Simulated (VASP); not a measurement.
# Ga2SeS2: single point with RPBE

Ga2SeS2:

```
CELL_PARAMETERS angstrom
4.99893 0.00000 0.00000
0.00000 4.99893 0.00000
0.00000 0.00000 5.47362
ATOMIC_POSITIONS crystal
Ga 0.00000 0.00000 0.74670
Ga 0.00000 0.00000 0.25330
Se 0.50000 0.50000 0.50000
S 0.00000 0.50000 0.50000
S 0.50000 0.00000 0.50000
```

```
Program                : VASP 6.6.1
Task                   : single point
Functional             : RPBE
Potentials or basis    : VASP PAW PBE potentials, release 64 (Ga_d, Se, S)
Cutoff                 : 500 eV
k mesh                 : 8 × 8 × 8
Occupations            : gaussian, width 0.1 eV
Spin                   : no spin polarisation
Dipole correction      : no
Further INCAR settings : ALGO = Normal; EDIFF = 1e-06; NBANDS = 30
```

- Pressure: 1.3 GPa
- Largest force: 0.073 eV/Å
- Band gap on the k mesh: zero (bands 22 and 23 overlap by 1.40 eV)

Forces on the atoms (eV/Å):
```
Ga   0.000  0.000  0.073
Ga   0.000  0.000 -0.073
Se   0.000  0.000  0.000
S    0.000  0.000  0.000
S    0.000  0.000  0.000
```

Stress tensor (GPa, compression positive):
```
1.45 0.00 0.00
0.00 1.45 0.00
0.00 0.00 1.03
```

Levels at points of the mesh, in eV from the Fermi level:
```csv
k point,band 20,band 21,band 22,band 23,band 24,band 25
"(0.00, 0.00, 0.00)",-1.97,-1.05,-1.03,1.53,3.07,3.07
"(0.50, 0.00, 0.00)",-1.71,-1.15,-0.56,-0.15,1.42,2.03
"(0.50, 0.50, 0.00)",-2.06,-1.44,-1.09,-1.09,-0.78,1.34
"(0.00, 0.00, 0.50)",-2.70,-2.08,0.30,1.56,1.56,3.69
"(0.50, 0.00, 0.50)",-1.66,-1.65,-0.71,1.00,1.91,3.48
"(0.50, 0.50, 0.50)",-1.43,-1.08,-1.08,-0.77,0.94,2.99
```

Wall time 6.4 min on 1 thread of Intel Xeon 8259CL, with other jobs on the host, peak memory 0.4 GiB.

Caveat: the PAW data sets were made with another functional, which shifts forces and pressure a little.
